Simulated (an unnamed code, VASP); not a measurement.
**Two plane-wave programs on Cd2Te3**

```
Cd Te
1.0
     3.55178    2.05062    6.35766
    -3.55178    2.05062    6.35766
     0.00000   -4.10124    6.35766
Cd Te
4 6
Direct
  0.85472 0.85472 0.85472
  0.64528 0.64528 0.64528
  0.14528 0.14528 0.14528
  0.35472 0.35472 0.35472
  0.04914 0.75000 0.45086
  0.75000 0.45086 0.04914
  0.45086 0.04914 0.75000
  0.95086 0.25000 0.54914
  0.54914 0.95086 0.25000
  0.25000 0.54914 0.95086
```

Change from the starting cell: species swapped into the In2S3 type (R-3c, No. 167).

Alike in both runs: task relaxation of cell and atoms; functional PBE; k mesh 3 × 3 × 3; occupations gaussian, width 0.1 eV; no spin polarisation.

|  | VASP | unnamed code |
| --- | --- | --- |
| version | VASP 6.6.1 | unnamed code |
| potentials or method | VASP PAW PBE potentials, release 64 (Cd, Te), cutoff 600 eV | scalar-relativistic, plane waves, PAW |
| valence electrons in the cell | 84 | 176 |

|  | VASP | unnamed code | unnamed code less VASP |
| --- | --- | --- | --- |
| gap on the k mesh at the Fermi level, each at its own relaxed structure (eV) | none | none | - |
| relaxed volume (Å³/atom) | 33.06 | 33.05 | -0.009 |
| relaxed length of the cell vector where the two differ most in proportion (Å) | 8.557 | 8.433 | -0.1239 |

A gap of «none» marks a metal or a gap that the smearing closes. VASP's potentials hold 84 valence electrons a cell and the unnamed code's 176, so a difference there can come from the potentials and not from the codes.

Spin-orbit coupling is off throughout. Noted on VASP's run: the volume moved by over 15 %.

Cost of the runs:

|  | VASP | unnamed code |
| --- | --- | --- |
| wall time | not given | 81 s |
| run on | 1 core | 1 thread |
| processor | Intel Xeon 8259CL | Arm Neoverse V1 |
| launch command | `mpirun -np 1 vasp_std > vasp.out` | `dft run input.yaml --threads 1 --pin off --max-ram 2560MiB --backend cpu --events-out ev --progress --plain --runs-dir out` |

Each time is that of a single run on a host shared with other jobs, which can slow it. The unnamed code's time covers its whole relaxation, of 6 steps. The unnamed code was a development build. These times show the scale of the cost.
